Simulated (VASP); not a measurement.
Runs of VASP 6.6.1 on BaTe. The structure is that of space group P6_3/mmc (No. 194), or close to it. The cells are those of the table. 

| task | level | potentials or basis | spin | cell | cutoff (eV) | smearing | gap on the mesh (eV) | pressure (GPa) |
| --- | --- | --- | --- | --- | --- | --- | --- | --- |
| single point | PBE | VASP PAW PBE potentials, release 64 (Ba_sv, Te) | non-collinear, zero start, SOC | a = 4.895, b = 4.895, c = 8.584 Å, angles 90.0, 90.0, 120.0°, 4 atoms | 520 | gaussian 0.01 eV | - | 0.4 |
| single point | r2SCAN | VASP PAW PBE potentials, release 64 (Ba_sv, Te) | off | a = 4.895, b = 4.895, c = 8.584 Å, angles 90.0, 90.0, 120.0°, 4 atoms | 520 | fermi-dirac 0.02 eV | 2.05 | 0.3 |
| single point | r2SCAN | VASP PAW PBE potentials, release 64 (Ba_sv, Te) | off | a = 4.895, b = 4.895, c = 8.584 Å, angles 90.0, 90.0, 120.0°, 4 atoms | 520 | gaussian 0.01 eV | 2.05 | 0.3 |
| single point | PBEsol | VASP PAW PBE potentials, release 64 (Ba_sv, Te) | off | a = 4.808, b = 4.808, c = 8.461 Å, angles 90.0, 90.0, 120.0°, 4 atoms | 520 | fermi-dirac 0.02 eV | 1.49 | 0.4 |
| single point | PBE | VASP PAW PBE potentials, release 64 (Ba_sv, Te) | off | a = 4.895, b = 4.895, c = 8.584 Å, angles 90.0, 90.0, 120.0°, 4 atoms | 520 | fermi-dirac 0.02 eV | 1.67 | 0.4 |
| single point | PBE | VASP PAW PBE potentials, release 64 (Ba_sv, Te) | off | a = 4.895, b = 4.895, c = 8.591 Å, angles 90.0, 90.0, 120.0°, 4 atoms | 520 | fermi-dirac 0.02 eV | 1.67 | 0.4 |
| relaxation of cell and atoms | PBEsol | VASP PAW PBE potentials, release 64 (Ba_sv, Te) | off | relaxed from a = 4.895, b = 4.895, c = 8.591 Å, angles 90.0, 90.0, 120.0°, 4 atoms | 600 | fermi-dirac 0.02 eV | 1.52 | 0.0 |
| single point | LDA | VASP PAW LDA potentials, release 64 (Ba_sv, Te) | off | a = 4.757, b = 4.757, c = 8.368 Å, angles 90.0, 90.0, 120.0°, 4 atoms | 520 | fermi-dirac 0.02 eV | (a) | (b) |
| single point | LDA | VASP PAW LDA potentials, release 64 (Ba_sv, Te) | off | a = 4.895, b = 4.895, c = 8.584 Å, angles 90.0, 90.0, 120.0°, 4 atoms | 520 | gaussian 0.01 eV | 1.53 | -2.0 |

Alike in all rows: k mesh 6 × 6 × 4.

Problem. Estimate the missing entries.

Solution. (a) 1.39; (b) 0.5.

Caveats: spin-orbit coupling is left out, which moves the levels of the heavy elements (at least some runs); the PAW data sets were made with another functional, which shifts forces and pressure a little (at least some runs).

A k mesh can miss the band edges, and rows without SOC leave out spin-orbit coupling on Ba, Te.

Wall time of the runs with 4 atoms in the input: LDA single point (2 runs), 28 s each; PBEsol single point, 28 s; PBE single point (2 runs), 31 to 34 s each; r2SCAN single point (2 runs), 2 min each; PBEsol cell relaxation, 2.4 min; PBE single point with spin-orbit coupling, 12 min. They ran on one MPI rank of AMD EPYC 7R13 or Intel Xeon 6975P-C (Granite Rapids). Launch command of the longest: `mpirun -np 1 vasp_ncl > vasp.out`. This isn't a like-for-like benchmark. The hosts were shared with other jobs.
